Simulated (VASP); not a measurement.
Here is a VASP 6.6.1 calculation.

The input POSCAR:

```
Te2Mo
1.0
    6.3616090156      0.0000000000      0.0000000000
    0.0000000000      3.4804030600      0.0000000000
   -0.0857412231      0.0000000000     36.1758904685
Te Mo
4 2
Direct
    0.0791521300      0.7500000000      0.4434726800
    0.9208478700      0.2500000000      0.5565273200
    0.5707489000      0.2500000000      0.4592964200
    0.4292511000      0.7500000000      0.5407035800
    0.8186524400      0.7500000000      0.5025346300
    0.1813475600      0.2500000000      0.4974653700
```

INCAR.step1

```
SYSTEM = Te2Mo
  PREC = Accurate
  ENCUT = 520
  ISMEAR = -1
  SIGMA = 0.05
  LREAL = .False.
  LASPH = .True.
  NELM = 80
  NBANDS = 35
  GGA = PE
  ALGO = Normal
  EDIFF = 1E-4
  LWAVE = .True.
  LCHARG = .False.
```

The input INCAR.step2:

```
SYSTEM = Te2Mo
  PREC = Accurate
  ENCUT = 520
  EDIFF = 1E-6
  ISMEAR = -1
  SIGMA = 0.05
  LREAL = .False.
  LASPH = .True.
  NELM = 80
  ALGO = Normal
  ISIF = 2
  LWAVE = .False.
  LCHARG = .False.
  METAGGA = R2SCAN
  LMIXTAU = .True.
  NBANDS = 35
  ISTART = 1
```

File KPOINTS:

```
Automatic mesh
0
Gamma
  6 10 1
  0 0 0
```

Potentials or basis: VASP PAW PBE potentials, release 64 (Te, Mo_sv).

Run with:

```console
$ cat potpaw_PBE.64/Te/POTCAR potpaw_PBE.64/Mo_sv/POTCAR > POTCAR
$ cp INCAR.step1 INCAR
$ mpirun -np 1 vasp_std > vasp.out
$ cp INCAR.step2 INCAR
$ mpirun -np 1 vasp_std > vasp.out
```

Task: What does it give for the largest force?

Result: 0.076 eV/Å.

Task: Estimate the band gap on the k mesh.

Result: Zero (bands 26 and 27 overlap by 0.07 eV).

Forces on the atoms (eV/Å):
```
Te   0.005  0.000 -0.032
Te  -0.005  0.000  0.032
Te  -0.018  0.000 -0.033
Te   0.018  0.000  0.033
Mo   0.049  0.000  0.058
Mo  -0.049  0.000 -0.058
```

Caveat: there is no dipole correction, which matters where the two faces differ; the PAW data sets were made with another functional, which shifts forces and pressure a little; spin-orbit coupling is left out, which moves the levels of the heavy elements.

The r2SCAN single point behind this (6 atoms in its input) needed 1.9 h (wall time) on one MPI rank of virtual AMD Turin. The host was shared with other jobs.
